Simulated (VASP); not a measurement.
# Ga4As3P (P-4m2) in VASP: settings compared

Aim: see how the results for Ga4As3P move with the level of theory and the settings. Levels: PBE, r2SCAN. Tasks: relaxation of cell and atoms, single point.

Everything below comes from runs of VASP 6.6.1. Logs are shortened: lines on timing, memory, paths and dates and some standing lists are left out, and cuts for length are marked.

### Step 1. The cell of the first run

It takes space group P-4m2 (No. 115, tetragonal). The conventional cell has a = 3.832 Å, b = 3.832 Å, c = 10.838 Å, α = 90.00°, β = 90.00°, γ = 90.00°. Within 3.1 Å of P (site symmetry -4m2) lie 4 Ga at 2.35 Å. Within 3.1 Å of Ga (site symmetry 2mm) lie 2 As at 2.35 Å and 2 P at 2.35 Å. Ga (site symmetry 2mm) has 4 As at 2.35 Å within 3.1 Å. Within 3.1 Å of As (site symmetry 2mm) lie 4 Ga at 2.35 Å. As (site symmetry -4m2) has 4 Ga at 2.35 Å within 3.1 Å.

### Step 2. Relaxation of cell and atoms, PBE

Input file INCAR:

```
SYSTEM = Ga4As3P
PREC = Accurate
ENCUT = 500
EDIFF = 1E-7
ISMEAR = -1
SIGMA = 0.02
LREAL = .False.
LASPH = .True.
NELM = 120
ALGO = Normal
ISIF = 3
LWAVE = .False.
LCHARG = .False.
GGA = PE
IBRION = 2
NSW = 80
EDIFFG = -0.005
GGA_COMPAT = .False.
NELMIN = 4
```

Input file KPOINTS:

```
Automatic mesh
0
Gamma
  6 6 2
  0 0 0
```

Input file POSCAR:

```
Ga4As3P
1.0
    3.8317776295      0.0000000000      0.0000000000
    0.0000000000      3.8317776295      0.0000000000
    0.0000000000      0.0000000000     10.8379037832
P Ga As
1 4 3
Direct
    0.0000000000      0.0000000000      0.0000000000
    0.0000000000      0.5000000000      0.8750000000
    0.5000000000      0.0000000000      0.6250000000
    0.0000000000      0.5000000000      0.3750000000
    0.5000000000      0.0000000000      0.1250000000
    0.5000000000      0.5000000000      0.7500000000
    0.0000000000      0.0000000000      0.5000000000
    0.5000000000      0.5000000000      0.2500000000
```

Potentials or basis: VASP PAW PBE potentials, release 64 (P, Ga_d, As).

On the command line:

```bash
$ cat potpaw_PBE.64/P/POTCAR potpaw_PBE.64/Ga_d/POTCAR potpaw_PBE.64/As/POTCAR > POTCAR
$ mpirun -np 1 vasp_std > vasp.out
```

OUTCAR:

```text
SYSTEM = Ga4As3P
   PREC = Accurate
   ENCUT = 500
   EDIFF = 1E-7
   ISMEAR = -1
   LREAL = .False.
   LASPH = .True.
   NELM = 120
   ISIF = 3
   GGA = PE
   IBRION = 2
   NSW = 80
   EDIFFG = -0.005
   NELMIN = 4

 ion  position               nearest neighbor table
   1  0.000  0.000  0.000-   2 2.35   5 2.35   2 2.35   5 2.35
   2  0.000  0.500  0.875-   1 2.35   6 2.35   1 2.35   6 2.35
   3  0.500  0.000  0.625-   6 2.35   7 2.35   6 2.35   7 2.35
   4  0.000  0.500  0.375-   7 2.35   8 2.35   7 2.35   8 2.35
   5  0.500  0.000  0.125-   1 2.35   8 2.35   8 2.35   1 2.35
   6  0.500  0.500  0.750-   2 2.35   3 2.35   3 2.35   2 2.35
   7  0.000  0.000  0.500-   3 2.35   4 2.35   4 2.35   3 2.35
   8  0.500  0.500  0.250-   4 2.35   5 2.35   5 2.35   4 2.35

  LATTYP: Found a simple tetragonal cell.
 ALAT       =     3.8317776295
 C/A-ratio  =     2.8284271247

  Lattice vectors:

 A1 = (   3.8317776295,   0.0000000000,   0.0000000000)
 A2 = (   0.0000000000,   3.8317776295,   0.0000000000)
 A3 = (   0.0000000000,   0.0000000000,  10.8379037832)

Analysis of symmetry for initial positions (statically):
=====================================================================
 Subroutine PRICEL returns:
 Original cell was already a primitive cell.

 Routine SETGRP: Setting up the symmetry group for a
 simple tetragonal supercell.

 Subroutine GETGRP returns: Found  8 space group operations
 (whereof  8 operations were pure point group operations)
 out of a pool of 16 trial point group operations.

The static configuration has the point symmetry D_2d.

Analysis of symmetry for dynamics (positions and initial velocities):
=====================================================================
 Subroutine PRICEL returns:
 Original cell was already a primitive cell.

 Routine SETGRP: Setting up the symmetry group for a
 simple tetragonal supercell.

 Subroutine GETGRP returns: Found  8 space group operations
 (whereof  8 operations were pure point group operations)
 out of a pool of 16 trial point group operations.

The dynamic configuration has the point symmetry D_2d.

 Subroutine INISYM returns: Found  8 space group operations
 (whereof  8 operations are pure point group operations),
 and found     1 'primitive' translations

----------------------------------------------------------------------------------------

                                     Primitive cell

  volume of cell :     159.1277

  direct lattice vectors                    reciprocal lattice vectors
     3.831777629  0.000000000  0.000000000     0.260975478  0.000000000  0.000000000
     0.000000000  3.831777629  0.000000000     0.000000000  0.260975478  0.000000000
     0.000000000  0.000000000 10.837903783     0.000000000  0.000000000  0.092268765

  length of vectors
     3.831777629  3.831777629 10.837903783     0.260975478  0.260975478  0.092268765

  position of ions in fractional coordinates (direct lattice)
     0.000000000  0.000000000  0.000000000
     0.000000000  0.500000000  0.875000000
     0.500000000  0.000000000  0.625000000
     0.000000000  0.500000000  0.375000000
     0.500000000  0.000000000  0.125000000
     0.500000000  0.500000000  0.750000000
     0.000000000  0.000000000  0.500000000
     0.500000000  0.500000000  0.250000000

  ion indices of the primitive-cell ions
   primitive index   ion index
                 1           1
                 2           2
                 3           3
                 4           4
                 5           5
                 6           6
                 7           7
                 8           8

----------------------------------------------------------------------------------------

 KPOINTS: Automatic mesh

Automatic generation of k-mesh.
 Grid dimensions read from file:
 generate k-points for:    6    6    2

 Generating k-lattice:

  Cartesian coordinates                     Fractional coordinates (reciprocal lattice)
     0.043495913  0.000000000  0.000000000     0.166666667  0.000000000  0.000000000
     0.000000000  0.043495913  0.000000000     0.000000000  0.166666667  0.000000000
     0.000000000  0.000000000  0.046134383     0.000000000  0.000000000  0.500000000

  Length of vectors
     0.043495913  0.043495913  0.046134383

  Shift w.r.t. Gamma in fractional coordinates (k-lattice)
     0.000000000  0.000000000  0.000000000

 Subroutine IBZKPT returns following result:
 ===========================================

 Found     20 irreducible k-points:

 Following reciprocal coordinates:
            Coordinates               Weight
  0.000000  0.000000  0.000000      1.000000
  0.166667  0.000000  0.000000      4.000000
  0.333333  0.000000  0.000000      4.000000
  0.500000  0.000000  0.000000      2.000000
  0.166667  0.166667  0.000000      4.000000
  0.333333  0.166667  0.000000      8.000000
[... 12 lines left out ...]
  0.500000  0.333333  0.500000      4.000000
  0.500000  0.500000  0.500000      1.000000
   k-points           NKPTS =     20   k-points in BZ     NKDIM =     20   number of bands    NBANDS=     43
   number of dos      NEDOS =    301   number of ions     NIONS =      8
   total plane-waves  NPLWV =  62720
   dimension x,y,z NGX =    28 NGY =   28 NGZ =   80
   dimension x,y,z NGXF=    56 NGYF=   56 NGZF=  160
   ions per type =               1   4   3
   NGX,Y,Z   is equivalent  to a cutoff of  12.15, 12.15, 12.27 a.u.
   NGXF,Y,Z  is equivalent  to a cutoff of  24.30, 24.30, 24.54 a.u.
 SYSTEM =  Ga4As3P
   PREC   = accura    normal or accurate (medium, high low for compatibility)
   ISTART =      0    job   : 0-new  1-cont  2-samecut
   ICHARG =      2    charge: 1-file 2-atom 10-const
   ISPIN  =      1    spin polarized calculation?
   LNONCOLLINEAR =      F non collinear calculations
   LSORBIT =      F    spin-orbit coupling
   LASPH  =      T    aspherical Exc in radial PAW
   ENCUT  =  500.0 eV  36.75 Ry    6.06 a.u.   6.99  6.99 19.76*2*pi/ulx,y,z
   NELM   =    120;   NELMIN=  4; NELMDL= -5     # of ELM steps
   EDIFF  = 0.1E-06   stopping-criterion for ELM
   LREAL  =      F    real-space projection
   EDIFFG = -.5E-02   stopping-criterion for IOM
   NSW    =     80    number of steps for IOM
   IBRION =      2    ionic relax: 0-MD 1-quasi-New 2-CG
   NFREE  =      1    steps in history (QN), initial steepest desc. (CG)
   ISIF   =      3    stress and relaxation
   ISYM   =      2    0-nonsym 1-usesym 2-fastsym
   POTIM  = 0.5000    time-step for ionic-motion
   TEBEG  =    0.0;   TEEND  =   0.0 temperature during run
   PSTRESS=    0.0 pullay stress
   NELECT =      72.0000    total number of electrons
   NUPDOWN=      -1.0000    fix difference up-down
   EMIN   =  10.00;   EMAX   =-10.00  energy-range for DOS
   EFERMI =   0.00;   METHOD = LEGACY
   ISMEAR =    -1;   SIGMA  =   0.02  broadening in eV -4-tet -1-fermi 0-gaus
   EFERMI_NEDOS =   21; number of points for ismear=-14 and -15
   IALGO  =     38    algorithm
   IMIX   =      4    mixing-type and parameters
     AMIX     =   0.40;   BMIX     =  1.00
     AMIX_MAG =   1.60;   BMIX_MAG =  1.00
  volume/ion in A,a.u.               =      19.89       134.23
  Fermi-wavevector in a.u.,A,eV,Ry     =   1.256812  2.375031 21.491447  1.579577
  Thomas-Fermi vector in A             =   2.390502
   LORBIT       =      0    0 simple, 1 ext, 2 COOP (PROOUT), +10 PAW based schemes
   GGA     = PE    functional components
   LHFCALC =     F    Hartree Fock is set to
   AEXX    =    0.0000 exact exchange contribution
   IVDW    =     0    specifies the selected vdW correction
   LEPSILON=     F    determine dielectric tensor
   LRPA    =     F    only Hartree local field effects (RPA)
 conjugate gradient relaxation of ions
 non-spin polarized calculation
  energy-cutoff  :      500.00
  volume of cell :      159.13
 maximum number of plane-waves:      4070
 NGX is ok and might be reduce to    28
   NGX = 13   NGY = 13   NGZ = 39

--------------------------------------- Ionic step        1  -------------------------------------------

 number of electron      72.0000095 magnetization

 Free energy of the ion-electron system (eV)
  ---------------------------------------------------
  ext. energy  EPLUGINS =         0.00000000
  ---------------------------------------------------
  free energy    TOTEN  =       -32.90220832 eV

  energy without entropy =      -32.90220832  energy(sigma->0) =      -32.90220832

 E-fermi :   5.5441     XC(G=0): -10.1073

 val. band max:        5.1238535503   @ k =   0.0000   0.0000   0.0000
 cond. band min:       6.4181252891   @ k =   0.5000   0.5000   0.0000
 fundamental gap:      1.2942717388
 Fermi energy:         5.5441335486

 k-point     1 :       0.0000    0.0000    0.0000
  band No.  band energies     occupation
      1     -10.0483      2.00000
      2      -9.9765      2.00000
      3      -9.8949      2.00000
      4      -9.8869      2.00000
      5      -9.8869      2.00000
      6      -9.8496      2.00000
[... 1028 lines left out ...]
  FREE ENERGIE OF THE ION-ELECTRON SYSTEM (eV)
  ---------------------------------------------------
  free  energy   TOTEN  =       -33.8363157096 eV

  energy  without entropy=      -33.8363155247  energy(sigma->0) =      -33.83631562

[... ionic steps 4 to 10 ...]

--------------------------------------- Ionic step       11  -------------------------------------------

 number of electron      72.0000092 magnetization

------------------------ aborting loop because EDIFF is reached ----------------------------------------

  FORCE on cell =-STRESS in cart. coord.  units (eV):
  Direction    XX          YY          ZZ          XY          YZ          ZX
  --------------------------------------------------------------------------------------
  -------------------------------------------------------------------------------------
  Total       -0.0160285     -0.0160285      0.0116605      0.0000000     -0.0000000      0.0000000
  in kB       -0.1397417     -0.1397417      0.1016597      0.0000000     -0.0000000      0.0000000
  external PRESSURE =      -0.0592745 kB  Pullay stress =       0.0000000 kB
[... 69 lines left out ...]
  energy  without entropy=      -33.8621288595  energy(sigma->0) =      -33.86212894

--------------------------------------- Ionic step       13  -------------------------------------------

 number of electron      72.0000091 magnetization

 Free energy of the ion-electron system (eV)
  ---------------------------------------------------
  ext. energy  EPLUGINS =         0.00000000
  ---------------------------------------------------
  free energy    TOTEN  =       -33.86213010 eV

  energy without entropy =      -33.86212994  energy(sigma->0) =      -33.86213002

 E-fermi :   3.9600     XC(G=0):  -9.4521

 val. band max:        3.7148003369   @ k =   0.0000   0.0000   0.0000
 cond. band min:       4.1877134167   @ k =   0.0000   0.0000   0.0000
 fundamental gap:      0.4729130798
 Fermi energy:         3.9599663136

 k-point     1 :       0.0000    0.0000    0.0000
  band No.  band energies     occupation
      1     -11.0895      2.00000
      2     -11.0434      2.00000
      3     -11.0346      2.00000
      4     -11.0023      2.00000
      5     -11.0023      2.00000
      6     -10.9819      2.00000
[... 944 lines left out ...]
  FREE ENERGIE OF THE ION-ELECTRON SYSTEM (eV)
  ---------------------------------------------------
  free  energy   TOTEN  =       -33.8621301014 eV

  energy  without entropy=      -33.8621299386  energy(sigma->0) =      -33.86213002

 reached required accuracy - stopping structural energy minimisation
```

Run time: 8.4 min. Hardware: 1 thread of Intel Xeon 6975P-C (Granite Rapids), shared host; peak memory 0.31 GiB.

Results:

```yaml
Free_energy: -33.8621 eV
Relaxed_volume: 22.97 Å³/atom
Relaxed_cell: a = 4.024 Å, b = 4.024 Å, c = 11.350 Å, α = 90.00°, β = 90.00°, γ = 90.00°
Space_group_after_relaxing_to_0.1_Å: P-4m2 (No. 115)
Energy_gained_by_relaxing: 120.0 meV/atom
Ionic_steps: 13
Pressure_after_relaxing: 0.0 GPa
Largest_force_after_relaxing: 0.003 eV/Å
Band_gap_on_the_k_mesh: 0.47 eV
```

Forces in eV/Å, atoms in the order of the input:
```
P    0.000  0.000  0.000
Ga   0.000  0.000  0.001
Ga   0.000  0.000  0.002
Ga   0.000  0.000 -0.002
Ga   0.000  0.000 -0.001
As   0.000  0.000  0.003
As   0.000  0.000  0.000
As   0.000  0.000 -0.003
```

Step by step:
```tsv
step	energy change (eV)	largest force (eV/Å)	pressure (GPa)	volume (Å³)
1	0.0000	0.9365	13.21	159.13
2	-0.6998	0.2128	-4.37	199.98
3	-0.9341	0.3100	-0.13	184.28
4	-0.9338	0.3188	0.05	183.75
5	-0.9440	0.1934	0.11	183.54
6	-0.9534	0.1447	0.26	183.07
7	-0.9584	0.0860	-0.17	184.25
8	-0.9585	0.0744	-0.27	184.52
9	-0.9598	0.0278	0.08	183.55
10	-0.9599	0.0138	0.01	183.76
11	-0.9599	0.0150	-0.01	183.77
12	-0.9599	0.0063	0.01	183.75
13	-0.9599	0.0032	0.00	183.75
```

Final structure:
```yaml
crystal:
  lattice:
    - [4.02361, 0.00000, 0.00000]
    - [0.00000, 4.02361, 0.00000]
    - [0.00000, 0.00000, 11.35022]
  atoms:
    - { symbol: P, position: [0.00000, 0.00000, 0.00000] }
    - { symbol: Ga, position: [0.00000, 0.50000, 0.88193] }
    - { symbol: Ga, position: [0.50000, 0.00000, 0.62740] }
    - { symbol: Ga, position: [0.00000, 0.50000, 0.37260] }
    - { symbol: Ga, position: [0.50000, 0.00000, 0.11807] }
    - { symbol: As, position: [0.50000, 0.50000, 0.75460] }
    - { symbol: As, position: [0.00000, 0.00000, 0.50000] }
    - { symbol: As, position: [0.50000, 0.50000, 0.24540] }
```

Levels at points of the mesh, in eV from the valence-band top:
```csv
k point,band 32,band 33,band 34,band 35,band 36,band 37,band 38,band 39,band 40,band 41
"(0.00, 0.00, 0.00)",-1.49,-1.49,-0.02,0.00,0.00,0.47,1.53,1.55,2.04,2.13
"(0.50, 0.00, 0.00)",-1.10,-1.07,-1.04,-0.99,-0.95,1.01,1.01,2.57,2.82,4.55
"(0.50, 0.50, 0.00)",-3.18,-2.59,-2.54,-2.54,-2.49,1.45,1.70,1.71,1.71,4.47
"(0.00, 0.00, 0.50)",-1.88,-0.72,-0.72,-0.51,-0.51,1.39,1.55,2.15,2.34,2.35
"(0.50, 0.00, 0.50)",-2.18,-1.58,-1.01,-0.99,-0.99,1.91,2.10,2.10,2.14,4.46
"(0.50, 0.50, 0.50)",-2.94,-2.94,-2.92,-2.84,-2.82,2.45,2.60,2.66,2.75,2.75
```

Caveat: the volume moved by over 15 % at a fixed basis, so the end points are rough; semilocal functionals underestimate gaps, and a narrow one can read as zero.

(Continued in part 2 of 3.)
